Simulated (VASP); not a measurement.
Set up this calculation in VASP 6.6.1, as the native input.

```yaml
Task: single point
Functional: PBE
Potentials_or_basis: VASP PAW PBE potentials, release 64 (Si, O)
Cutoff: 600 eV
k_mesh: 6 × 6 × 5
Occupations: fermi-dirac, width 0.02 eV
Spin: no spin polarisation
Dipole_correction: no
Further_INCAR_settings: ALGO = Normal; EDIFF = 1e-06; NBANDS = 44
```

The structure of SiO2 lies in POSCAR:

```
SiO2
1.0
    4.9727000000      0.0000000000      0.0000000000
    0.0000000000      4.9727000000      0.0000000000
    0.0000000000      0.0000000000      7.1334710000
Si O
4 8
Direct
    0.3009591499      0.3009591499      0.0000000000
    0.1990408501      0.8009591499      0.2500000000
    0.6990408501      0.6990408501      0.5000000000
    0.8009591499      0.1990408501      0.7500000000
    0.2388732522      0.1091581884      0.1793901352
    0.3908418116      0.7388732522      0.4293901352
    0.7611267478      0.8908418116      0.6793901352
    0.6091581884      0.2611267478      0.9293901352
    0.7388732522      0.3908418116      0.5706098648
    0.8908418116      0.7611267478      0.3206098648
    0.2611267478      0.6091581884      0.0706098648
    0.1091581884      0.2388732522      0.8206098648
```

This cell differs from its parent crystal: z stretched by +3 %, then relaxed in part.

The input as run:

INCAR

```
PREC = Accurate ; ENCUT = 600
EDIFF = 1E-6 ; ISMEAR = -1
SIGMA = 0.02 ; LREAL = False
LASPH = True ; NELM = 120
ALGO = Normal ; ISIF = 2
LWAVE = False ; LCHARG = True
GGA = PE ; LELF = True
LVHAR = True ; NBANDS = 44
GGA_COMPAT = False
```

KPOINTS

```
Automatic mesh
0
Gamma
  6 6 5
```

Potentials or basis: VASP PAW PBE potentials, release 64 (Si, O).

Command:

```console
$ cat potpaw_PBE.64/Si/POTCAR potpaw_PBE.64/O/POTCAR > POTCAR
$ mpirun -np 1 vasp_std > vasp.out
```

It gave:

* Pressure: 0.6 GPa
* Largest force: 0.030 eV/Å
* Band gap on the k mesh: 5.60 eV

Caveat: the cell differs from its parent crystal (z stretched by +3 %, then relaxed in part).

Run time: 5.2 min on 1 thread of Oxide Virtual Turin-like Processor, with other jobs on the host, peak memory 0.37 GiB.
